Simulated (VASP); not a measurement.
Here is a VASP 6.6.1 calculation.

Contents of INCAR:

```
ALGO = Normal
EDIFF = 1E-7
ENCUT = 520
GGA = PE
ISIF = 2
ISMEAR = -1
LASPH = True
LCHARG = True
LELF = True
LREAL = False
LVHAR = True
LWAVE = False
NBANDS = 16
NELM = 100
PREC = Accurate
SIGMA = 0.1
```

The input KPOINTS:

```
k-points
0
Gamma
  8 8 5
```

POSCAR

```
Co
1.0
    2.4599368504     -0.0000028326      0.0000000000
   -1.2299659721      2.1303692204      0.0000000000
    0.0000000000      0.0000000000      3.9616951639
Co
2
Direct
    0.3333333333      0.6666666667      0.2500000000
    0.6666666667      0.3333333333      0.7500000000
```

Potentials or basis: VASP PAW PBE potentials, release 64 (Co).

Launch:

```console
$ cat potpaw_PBE.64/Co/POTCAR > POTCAR
$ mpirun -np 1 vasp_std > vasp.out
```

Question: Estimate the pressure.

Answer: -0.8 GPa.

Question: Estimate the band gap on the k mesh.

Answer: Zero (band 9 reaches 11.21 eV, above the bottom of band 10 at 9.68 eV).

Stress tensor (GPa, compression positive):
```
-0.72  0.00  0.00
 0.00 -0.72  0.00
 0.00  0.00 -0.96
```

Caveat: the k points lie up to 0.37 Å⁻¹ apart; the run has no spin polarisation. Spin polarisation is off, so any magnetic state and its effect on volume and gap are missing.

Run time: the PBE single point behind this (2 atoms in its input) needed 8.4 s (wall time) on one MPI rank of Intel Xeon 6975P-C (Granite Rapids). The host was shared with other jobs, which can slow a run.
